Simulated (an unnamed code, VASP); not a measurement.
Si8N in VASP and in the unnamed code

```
Si N
1.0
     7.63103    0.00000    0.00000
     0.00000    6.31294    0.00000
     0.00000    0.00000   23.03187
Si N
16 2
Direct
  0.00000 0.93690 0.17367
  0.50000 0.93690 0.17367
  0.00000 0.56310 0.17367
  0.50000 0.56310 0.17367
  0.25000 0.43690 0.22150
  0.75000 0.43690 0.22150
  0.25000 0.06310 0.22150
  0.75000 0.06310 0.22150
  0.25000 0.93327 0.31772
  0.75000 0.93327 0.31772
  0.25000 0.56673 0.31772
  0.75000 0.56673 0.31772
  0.00000 0.42663 0.35741
  0.50000 0.42663 0.35741
  0.00000 0.07337 0.35741
  0.50000 0.07337 0.35741
  0.12500 0.42663 0.51806
  0.12500 0.42663 0.56582
```

Alike in both runs: task single point; functional PBE; dispersion D3(BJ); k mesh 4 × 4 × 1; occupations gaussian, width 0.05 eV; no spin polarisation.

|  | VASP | unnamed code |
| --- | --- | --- |
| version | VASP 6.6.1 | unnamed code |
| potentials or method | VASP PAW PBE potentials, release 64 (Si, N) | scalar-relativistic, plane waves, PAW |
| plane-wave cutoff (eV) | 520 | 420 |
| valence electrons in the cell | 74 | 74 |

|  | VASP | unnamed code | unnamed code less VASP |
| --- | --- | --- | --- |
| gap on the k mesh at the Fermi level (eV) | none | none | - |
| rms of the force components (eV/Å) | 0.515 | 0.322 | -0.1935 |

Atom by atom the forces differ by 0.346 eV/Å (rms over components). A gap of «none» marks a metal or a gap that the smearing closes. One of these differences is far larger than is usual between the two programs; its cause wasn't traced.

Noted on VASP's run: the standard files for N, O and F lose accuracy on very short bonds.

Time and hardware:

- unnamed code: 108 s of wall time on 1 thread of an Arm Neoverse N1, started by `dft run input.yaml --threads 1 --pin off --max-ram 3072MiB --backend cpu --events-out ev --progress --plain --runs-dir out`.

Each time is that of a single run on a host shared with other jobs, which can slow it. A run may also have computed things that aren't shown. The unnamed code was a development build.
